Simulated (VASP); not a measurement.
Runs of VASP 6.6.1 on Pb. The structure is that of space group Im-3m (No. 229), or close to it. The cells are those of the table. This isn't the form of Pb at room conditions, which is fcc.

```csv
task,level,cell,cutoff (eV),second try,share of exact exchange,screening parameter,gap on the mesh (eV),pressure (GPa)
single point,HF,"a = 3.589 Å, angles 109.5°, 1 atom",450,not_converged,1,-,none,-0.4
single point,B3LYP,"a = 3.474 Å, angles 109.5°, 1 atom",400,-,0.2,-,none,2.5
relaxation of cell and atoms,HSE06,"relaxed from a = 3.429 Å, angles 109.5°, 1 atom",600,-,0.25,0.2079 1/Å,none,0.0
single point,B3LYP,"a = 3.496 Å, angles 109.5°, 1 atom",400,-,0.2,-,none,(a)
```

Alike in all rows: potentials or basis VASP PAW PBE potentials, release 64 (Pb_d); no spin polarisation; k mesh 5 × 5 × 5; smearing fermi-dirac 0.05 eV.

Q: Estimate the missing entries.

A: (a) 1.6.

Caveats: all runs use coarse meshes; the PAW data sets were made with another functional, which shifts forces and pressure a little; spin-orbit coupling is left out, which moves the levels of the heavy elements.

A k mesh can miss the band edges, and the runs leave out spin-orbit coupling on Pb.

A gap of «none» marks levels without a gap at the run's occupations.

Wall-clock times: B3LYP single point (2 runs), 11 to 12 min each on one MPI rank of Intel Xeon 8259CL; HF single point, 19 min on 4 MPI ranks of Intel Xeon Platinum 8375C (Ice Lake); HSE06 cell relaxation, 55 min on one MPI rank of Intel Xeon Platinum 8488C (Sapphire Rapids). The times give a sense of scale, and aren't a controlled comparison. The hosts were shared with other jobs, which can slow a run.
